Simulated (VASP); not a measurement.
# Pt (Immm) in VASP: further runs, part 2 of 2

VASP 6.6.1. The steps go on from the part before.

## (3) Single point, r2SCAN (strain +0.0150 x Voigt [0, 0, 0, 0, 0, 1])

File POSCAR:

```
Pt
1.0
    0.0146842500      1.9579000000      1.9579000000
    1.9579000000      0.0146842500      1.9579000000
    1.9725842500      1.9725842500      0.0000000000
Pt
1
Direct
    0.0000000000      0.0000000000      0.0000000000
```

File INCAR.step1:

```
SYSTEM = Pt
PREC = Accurate
ENCUT = 520
ISMEAR = 0
SIGMA = 0.15
LREAL = .FALSE.
LASPH = .TRUE.
NELM = 100
NBANDS = 11
GGA = PE
ALGO = Normal
EDIFF = 1E-4
LWAVE = .TRUE.
LCHARG = .FALSE.
```

File INCAR.step2:

```
SYSTEM = Pt
PREC = Accurate
ENCUT = 520
EDIFF = 1E-6
ISMEAR = 0
SIGMA = 0.15
LREAL = .FALSE.
LASPH = .TRUE.
NELM = 100
ALGO = Normal
ISIF = 2
LWAVE = .FALSE.
LCHARG = .TRUE.
METAGGA = R2SCAN
LMIXTAU = .TRUE.
LELF = .TRUE.
LVHAR = .TRUE.
NBANDS = 11
ISTART = 1
```

File KPOINTS:

```
Automatic mesh
0
G
  20 20 20
  0 0 0
```

Potentials or basis: VASP PAW PBE potentials, release 64 (Pt).

Launch:

```console
$ cat potpaw_PBE.64/Pt/POTCAR > POTCAR
$ cp INCAR.step1 INCAR
$ mpirun -np 1 vasp_std > vasp.out
$ cp INCAR.step2 INCAR
$ mpirun -np 1 vasp_std > vasp.out
```

OUTCAR:

```text
SYSTEM = Pt
   PREC = Accurate
   ENCUT = 520
   EDIFF = 1E-6
   ISMEAR = 0
   LREAL = .FALSE.
   LASPH = .TRUE.
   NELM = 100
   ISIF = 2
   METAGGA = R2SCAN
   ISTART = 1

 ion  position               nearest neighbor table
   1  0.000  0.000  0.000-

  LATTYP: Found a body centered orthorhombic cell.
 ALAT       =     2.7481220683
 B/A-ratio  =     1.0151133501
 C/A-ratio  =     1.4249003147

  Lattice vectors:

 A1 = (   1.9579000000,   0.0146842500,  -1.9579000000)
 A2 = (  -1.9579000000,  -0.0146842500,  -1.9579000000)
 A3 = (   0.0146842500,   1.9579000000,   1.9579000000)

Analysis of symmetry for initial positions (statically):
=====================================================================
 Subroutine PRICEL returns:
 Original cell was already a primitive cell.

 Routine SETGRP: Setting up the symmetry group for a
 body centered orthorhombic supercell.

 Subroutine GETGRP returns: Found  8 space group operations
 (whereof  8 operations were pure point group operations)
 out of a pool of  8 trial point group operations.

The static configuration has the point symmetry D_2h.

Analysis of symmetry for dynamics (positions and initial velocities):
=====================================================================
 Subroutine PRICEL returns:
 Original cell was already a primitive cell.

 Routine SETGRP: Setting up the symmetry group for a
 body centered orthorhombic supercell.

 Subroutine GETGRP returns: Found  8 space group operations
 (whereof  8 operations were pure point group operations)
 out of a pool of  8 trial point group operations.

The dynamic configuration has the point symmetry D_2h.

 Subroutine INISYM returns: Found  8 space group operations
 (whereof  8 operations are pure point group operations),
 and found     1 'primitive' translations

----------------------------------------------------------------------------------------
[... 116 lines left out ...]
   METAGGA = R2SCAN    functional components
   LHFCALC =     F    Hartree Fock is set to
   AEXX    =    0.0000 exact exchange contribution
   IVDW    =     0    specifies the selected vdW correction
   LEPSILON=     F    determine dielectric tensor
   LRPA    =     F    only Hartree local field effects (RPA)
 non-spin polarized calculation
 Gauss-broadening in eV      SIGMA  =   0.15
  energy-cutoff  :      520.00
  volume of cell :       15.01
 maximum number of plane-waves:       417
 NGX is ok and might be reduce to    24

 number of electron      10.0000000 magnetization

 Free energy of the ion-electron system (eV)
  ---------------------------------------------------
  ext. energy  EPLUGINS =         0.00000000
  ---------------------------------------------------
  free energy    TOTEN  =       -51.50455909 eV

  energy without entropy =      -51.48640466  energy(sigma->0) =      -51.49548188

 E-fermi :  11.1120     XC(G=0): -14.6677

 val. band max:       11.1118875527   @ k =  -0.2500   0.5000   0.4000
 cond. band min:      11.1148597217   @ k =   0.2500   0.0500   0.5000
 fundamental gap:      0.0029721690
 Fermi energy:        11.1119924020

 k-point     1 :       0.0000    0.0000    0.0000
  band No.  band energies     occupation
      1       0.5550      2.00000
      2       7.0699      2.00000
      3       7.1538      2.00000
      4       7.2559      2.00000
      5       9.3483      2.00000
      6       9.3504      2.00000
      7      26.5712      0.00000
      8      31.5192      0.00000
      9      31.7786      0.00000
     10      32.0355      0.00000
     11      37.6665      0.00000
[... 309 lines left out ...]
 k-point    24 :      -0.3500    0.0500    0.0000
  band No.  band energies     occupation
      1       3.5590      2.00000
      2       7.2081      2.00000
      3       7.2975      2.00000
      4       8.2488      2.00000
      5      10.2343      2.00000
      6      11.0261      1.58199
      7      20.9112      0.00000
      8      27.1199      0.00000
      9      31.7039      0.00000
     10      33.1359      0.00000
     11      37.6855      0.00000

 [... further k-points ...]

------------------------ aborting loop because EDIFF is reached ----------------------------------------

  FORCE on cell =-STRESS in cart. coord.  units (eV):
  Direction    XX          YY          ZZ          XY          YZ          ZX
  --------------------------------------------------------------------------------------
  -------------------------------------------------------------------------------------
  Total        0.5938805      0.5938805      0.5719553     -0.1073937      0.0000000      0.0000000
  in kB       63.3917269     63.3917269     61.0513943    -11.4633702      0.0000000      0.0000000
  external PRESSURE =      62.6116160 kB  Pullay stress =       0.0000000 kB

 VOLUME and BASIS-vectors are now :
 -----------------------------------------------------------------------------
  energy-cutoff  :      520.00
  volume of cell :       15.01
      direct lattice vectors                 reciprocal lattice vectors
     0.014684250  1.957900000  1.957900000    -0.257305448  0.257305448  0.255375658
     1.957900000  0.014684250  1.957900000     0.257305448 -0.257305448  0.255375658
     1.972584250  1.972584250  0.000000000     0.253474598  0.253474598 -0.255375658

 POSITION                                       TOTAL-FORCE (eV/Angst)
 -----------------------------------------------------------------------------------
      0.00000      0.00000      0.00000         0.000000     -0.000000      0.000000
 -----------------------------------------------------------------------------------
    total drift:                               -0.000000      0.000000     -0.000000

  FREE ENERGIE OF THE ION-ELECTRON SYSTEM (eV)
  ---------------------------------------------------
  free  energy   TOTEN  =       -51.5045590933 eV

  energy  without entropy=      -51.4864046575  energy(sigma->0) =      -51.49548188
```

OSZICAR.step1:

```text
N       E                     dE             d eps       ncg     rms          rms(c)
DAV:   1     0.398674095101E+02    0.39867E+02   -0.53467E+03 26188   0.844E+02
DAV:   2    -0.585485790103E+01   -0.45722E+02   -0.43878E+02 29384   0.177E+02
DAV:   3    -0.646064598130E+01   -0.60579E+00   -0.60116E+00 29973   0.194E+01
DAV:   4    -0.646302849824E+01   -0.23825E-02   -0.23823E-02 29630   0.143E+00
DAV:   5    -0.646304748423E+01   -0.18986E-04   -0.18987E-04 30190   0.118E-01    0.131E+01
DAV:   6    -0.613089145080E+01    0.33216E+00   -0.74200E-01 27581   0.689E+00    0.696E+00
DAV:   7    -0.609168024253E+01    0.39211E-01   -0.14443E-01 29630   0.295E+00    0.254E+00
DAV:   8    -0.608830688557E+01    0.33734E-02   -0.62129E-03 28034   0.684E-01    0.543E-01
DAV:   9    -0.608812402922E+01    0.18286E-03   -0.13661E-04 25978   0.104E-01    0.414E-02
DAV:  10    -0.608812763039E+01   -0.36012E-05   -0.40548E-06 13993   0.159E-02
   1 F= -.60881276E+01 E0= -.60784451E+01  d E =-.193651E-01
```

It took 4 min on 1 thread of Intel Xeon 6975P-C (Granite Rapids), shared host; peak memory 0.31 GiB.

Results:

- Free energy: -51.5046 eV
- Pressure: 6.3 GPa
- Band gap on the k mesh: zero (bands 5 and 6 overlap by 2.44 eV)

Caveat: the cell differs from its parent crystal (strain +0.0150 x Voigt [0, 0, 0, 0, 0, 1]); the cell stands under pressure; the PAW data sets were made with another functional, which shifts forces and pressure a little; spin-orbit coupling is left out, which moves the levels of the heavy elements.

## (4) Single point, r2SCAN (strain -0.0100 x Voigt [0, 0, 0, 0, 0, 1])

File POSCAR:

```
Pt
1.0
   -0.0097895000      1.9579000000      1.9579000000
    1.9579000000     -0.0097895000      1.9579000000
    1.9481105000      1.9481105000      0.0000000000
Pt
1
Direct
    0.0000000000      0.0000000000      0.0000000000
```

File INCAR.step1:

```
  ALGO = Normal
  EDIFF = 1E-4
  ENCUT = 520
  GGA = PE
  ISMEAR = 0
  LASPH = T
  LCHARG = F
  LREAL = F
  LWAVE = T
  NBANDS = 11
  NELM = 80
  PREC = Accurate
  SIGMA = 0.15
```

File INCAR.step2:

```
  ALGO = Normal
  EDIFF = 1E-6
  ENCUT = 520
  ISIF = 2
  ISMEAR = 0
  ISTART = 1
  LASPH = T
  LCHARG = T
  LELF = T
  LMIXTAU = T
  LREAL = F
  LVHAR = T
  LWAVE = F
  METAGGA = R2SCAN
  NBANDS = 11
  NELM = 80
  PREC = Accurate
  SIGMA = 0.15
```

File KPOINTS:

```
k-points
0
Gamma
  20 20 20
```

Potentials or basis: VASP PAW PBE potentials, release 64 (Pt).

Launch:

```console
$ cat potpaw_PBE.64/Pt/POTCAR > POTCAR
$ cp INCAR.step1 INCAR
$ mpirun -np 1 vasp_std > vasp.out
$ cp INCAR.step2 INCAR
$ mpirun -np 1 vasp_std > vasp.out
```

OUTCAR:

```text
EDIFF = 1E-6
   ENCUT = 520
   ISIF = 2
   ISMEAR = 0
   ISTART = 1
   LASPH = T
   LREAL = F
   METAGGA = R2SCAN
   NELM = 80
   PREC = Accurate

 ion  position               nearest neighbor table
   1  0.000  0.000  0.000-

  LATTYP: Found a body centered orthorhombic cell.
 ALAT       =     2.7550442901
 B/A-ratio  =     1.0100502513
 C/A-ratio  =     1.4213201632

  Lattice vectors:

 A1 = (   0.0097895000,  -1.9579000000,  -1.9579000000)
 A2 = (  -0.0097895000,   1.9579000000,  -1.9579000000)
[... 516 lines left out ...]
     11      37.8253      0.00000

 [... further k-points ...]

------------------------ aborting loop because EDIFF is reached ----------------------------------------

  FORCE on cell =-STRESS in cart. coord.  units (eV):
  Direction    XX          YY          ZZ          XY          YZ          ZX
  --------------------------------------------------------------------------------------
  -------------------------------------------------------------------------------------
  Total        0.5863434      0.5863434      0.5765625      0.0712583      0.0000000      0.0000000
  in kB       62.5852452     62.5852452     61.5412496      7.6059825      0.0000000      0.0000000
  external PRESSURE =      62.2372466 kB  Pullay stress =       0.0000000 kB

 VOLUME and BASIS-vectors are now :
 -----------------------------------------------------------------------------
  energy-cutoff  :      520.00
  volume of cell :       15.01
      direct lattice vectors                 reciprocal lattice vectors
    -0.009789500  1.957900000  1.957900000    -0.254105132  0.254105132  0.255375658
     1.957900000 -0.009789500  1.957900000     0.254105132 -0.254105132  0.255375658
     1.948110500  1.948110500  0.000000000     0.256658952  0.256658952 -0.255375658

 POSITION                                       TOTAL-FORCE (eV/Angst)
 -----------------------------------------------------------------------------------
      0.00000      0.00000      0.00000         0.000000      0.000000      0.000000
 -----------------------------------------------------------------------------------
    total drift:                                0.000000      0.000000     -0.000000

  FREE ENERGIE OF THE ION-ELECTRON SYSTEM (eV)
  ---------------------------------------------------
  free  energy   TOTEN  =       -51.5050189046 eV

  energy  without entropy=      -51.4868078349  energy(sigma->0) =      -51.49591337
```

OSZICAR.step1:

```text
N       E                     dE             d eps       ncg     rms          rms(c)
DAV:   1     0.401706439813E+02    0.40171E+02   -0.53859E+03 26108   0.847E+02
DAV:   2    -0.584536340901E+01   -0.46016E+02   -0.44156E+02 29265   0.178E+02
DAV:   3    -0.646112995453E+01   -0.61577E+00   -0.61248E+00 30067   0.195E+01
DAV:   4    -0.646352334953E+01   -0.23934E-02   -0.23932E-02 29646   0.144E+00
DAV:   5    -0.646354226356E+01   -0.18914E-04   -0.18914E-04 30109   0.118E-01    0.131E+01
DAV:   6    -0.613141055422E+01    0.33213E+00   -0.74148E-01 27572   0.689E+00    0.696E+00
DAV:   7    -0.609221574683E+01    0.39195E-01   -0.14422E-01 29552   0.295E+00    0.254E+00
DAV:   8    -0.608884334986E+01    0.33724E-02   -0.61934E-03 28028   0.683E-01    0.543E-01
DAV:   9    -0.608866074191E+01    0.18261E-03   -0.13616E-04 26069   0.104E-01    0.424E-02
DAV:  10    -0.608866423306E+01   -0.34911E-05   -0.40980E-06 13930   0.160E-02
   1 F= -.60886642E+01 E0= -.60789544E+01  d E =-.194197E-01
```

Run time: 3.5 min. Hardware: 1 thread of Intel Xeon 6975P-C (Granite Rapids), shared host; peak memory 0.3 GiB.

Results:

* Free energy: -51.5050 eV
* Pressure: 6.2 GPa
* Band gap on the k mesh: zero (bands 5 and 6 overlap by 2.43 eV)

Stress tensor (GPa, compression positive):
```
6.26 0.76 0.00
0.76 6.26 0.00
0.00 0.00 6.15
```

Caveat: the cell differs from its parent crystal (strain -0.0100 x Voigt [0, 0, 0, 0, 0, 1]); the cell stands under pressure; the PAW data sets were made with another functional, which shifts forces and pressure a little; spin-orbit coupling is left out, which moves the levels of the heavy elements.

## (5) Single point, r2SCAN (strain +0.0050 x Voigt [0, 0, 0, 0, 0, 1])

File POSCAR:

```
Pt
1.0
    0.0048947500      1.9579000000      1.9579000000
    1.9579000000      0.0048947500      1.9579000000
    1.9627947500      1.9627947500      0.0000000000
Pt
1
Direct
    0.0000000000      0.0000000000      0.0000000000
```

File INCAR.step1:

```
  PREC = Accurate
  ENCUT = 520
  ISMEAR = 0
  SIGMA = 0.15
  LREAL = False
  LASPH = True
  NELM = 100
  NBANDS = 11
  GGA = PE
  ALGO = Normal
  EDIFF = 1E-4
  LWAVE = True
  LCHARG = False
```

File INCAR.step2:

```
  PREC = Accurate
  ENCUT = 520
  EDIFF = 1E-6
  ISMEAR = 0
  SIGMA = 0.15
  LREAL = False
  LASPH = True
  NELM = 100
  ALGO = Normal
  ISIF = 2
  LWAVE = False
  LCHARG = True
  METAGGA = R2SCAN
  LMIXTAU = True
  LELF = True
  LVHAR = True
  NBANDS = 11
  ISTART = 1
```

File KPOINTS:

```
regular mesh
0
Gamma
  20 20 20
```

Launch:

```console
$ cat potpaw_PBE.64/Pt/POTCAR > POTCAR
$ cp INCAR.step1 INCAR
$ mpirun -np 1 vasp_std > vasp.out
$ cp INCAR.step2 INCAR
$ mpirun -np 1 vasp_std > vasp.out
```

Run time: 3.8 min. Hardware: 1 thread of Intel Xeon 6975P-C (Granite Rapids), shared host; peak memory 0.31 GiB.

It converged, with:

| Quantity | Value |
| --- | --- |
| Free energy | -51.5053 eV |
| Pressure | 6.2 GPa |
| Band gap on the k mesh | zero (bands 5 and 6 overlap by 2.41 eV) |

Stress tensor (GPa, compression positive):
```
 6.21 -0.38  0.00
-0.38  6.21  0.00
 0.00  0.00  6.18
```

Levels at points of the mesh, in eV from the Fermi level:
| k point | band 2 | band 3 | band 4 | band 5 | band 6 | band 7 | band 8 | band 9 |
| --- | --- | --- | --- | --- | --- | --- | --- | --- |
| (0.00, 0.00, 0.00) | -3.98 | -3.95 | -3.92 | -1.77 | -1.77 | 15.46 | 20.58 | 20.66 |
| (0.50, 0.00, 0.00) | -4.08 | -4.02 | -0.31 | 0.02 | 0.05 | 6.23 | 15.09 | 19.92 |
| (0.50, 0.50, 0.00) | -6.92 | -0.06 | 0.52 | 0.53 | 1.93 | 9.40 | 11.94 | 12.14 |
| (0.00, 0.00, 0.50) | -4.08 | -4.02 | -0.35 | 0.00 | 0.03 | 6.16 | 15.13 | 19.99 |
| (0.50, 0.00, 0.50) | -6.92 | -0.06 | 0.53 | 0.53 | 1.93 | 9.40 | 12.04 | 12.04 |

Caveat: the cell differs from its parent crystal (strain +0.0050 x Voigt [0, 0, 0, 0, 0, 1]); the cell stands under pressure; the PAW data sets were made with another functional, which shifts forces and pressure a little; spin-orbit coupling is left out, which moves the levels of the heavy elements.

## (6) Overview

```csv
cell,gap on the mesh (eV),pressure (GPa)
"a = 2.769, b = 2.769, c = 2.741 Å, angles 60.3, 60.3, 60.7°, 1 atom",none,6.3
"a = 2.769, b = 2.769, c = 2.790 Å, angles 59.8, 59.8, 59.5°, 1 atom",none,6.3
"a = 2.769, b = 2.769, c = 2.755 Å, angles 60.2, 60.2, 60.3°, 1 atom",none,6.2
"a = 2.769, b = 2.769, c = 2.776 Å, angles 59.9, 59.9, 59.8°, 1 atom",none,6.2
```

Alike in all rows: task single point; level r2SCAN; potentials or basis VASP PAW PBE potentials, release 64 (Pt); no spin polarisation; k mesh 20 × 20 × 20; cutoff (eV) 520; smearing gaussian 0.15 eV.

Caveats: the cell stands under pressure; the PAW data sets were made with another functional, which shifts forces and pressure a little; spin-orbit coupling is left out, which moves the levels of the heavy elements.

Total energies depend on the potentials used, so only differences within one code and one set of settings carry meaning.
